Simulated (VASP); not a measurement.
CeO2: single point with PBE

CeO2:

```xyz
3
Lattice="0.0000 2.7037 2.7037 2.7037 0.0000 2.7037 2.7037 2.7037 0.0000" Properties=species:S:1:pos:R:3 pbc="T T T"
Ce    0.0000    0.0000    0.0000
O     1.3518    1.3518    1.3518
O     4.0555    4.0555    4.0555
```

```yaml
Program: VASP 6.6.1
Task: single point
Functional: PBE
Potentials_or_basis: VASP PAW PBE potentials, release 64 (Ce, O)
Cutoff: 600 eV
k_mesh: 6 × 6 × 6
Occupations: gaussian, width 0.05 eV
Spin: collinear spin, ferromagnetic start
Starting_moments: "[1.3, 0.0, 0.0] μB"
Dipole_correction: no
Further_INCAR_settings: ALGO = Normal; EDIFF = 1e-06; NBANDS = 23
```

| Property | Result |
| --- | --- |
| Pressure | 5.7 GPa |
| Band gap on the k mesh | 2.07 eV (least direct gap 2.15 eV) |
| Net moment | 0.00 μB per cell |
| Valence electrons inside the program's atomic spheres | Ce 9.70; O 5.02 |

Levels at points of the mesh, in eV from the valence-band top:
Spin up:
```
           k point  band 8  band 9  band 10  band 11  band 12  band 13  band 14  band 15  band 16  band 17
(0.00, 0.00, 0.00)   -3.78   -3.78    -0.51    -0.51    -0.51     2.40     2.40     2.40     2.65     3.06
(0.50, 0.00, 0.00)   -2.89   -1.16    -1.10    -0.69    -0.69     2.07     2.26     2.26     2.41     2.91
(0.50, 0.50, 0.00)   -1.08   -1.08    -0.69    -0.69    -0.52     2.11     2.21     2.21     2.38     2.72
```
Spin down:
| k point | band 10 | band 11 | band 12 | band 13 | band 14 | band 15 |
| --- | --- | --- | --- | --- | --- | --- |
| (0.00, 0.00, 0.00) | -0.51 | -0.51 | -0.51 | 2.40 | 2.40 | 2.40 |
| (0.50, 0.00, 0.00) | -1.10 | -0.69 | -0.69 | 2.07 | 2.26 | 2.26 |
| (0.50, 0.50, 0.00) | -0.69 | -0.69 | -0.52 | 2.11 | 2.21 | 2.21 |

It took 50 s on 1 thread of Intel Xeon 8481C, with other jobs on the host, peak memory 0.23 GiB.

Caveat: the magnetic or orbital state may not be the lowest; the cell stands under pressure; the moments typed at the start vanished in this run; spin-orbit coupling is left out, which moves the levels of the heavy elements. A k mesh can miss the band edges.
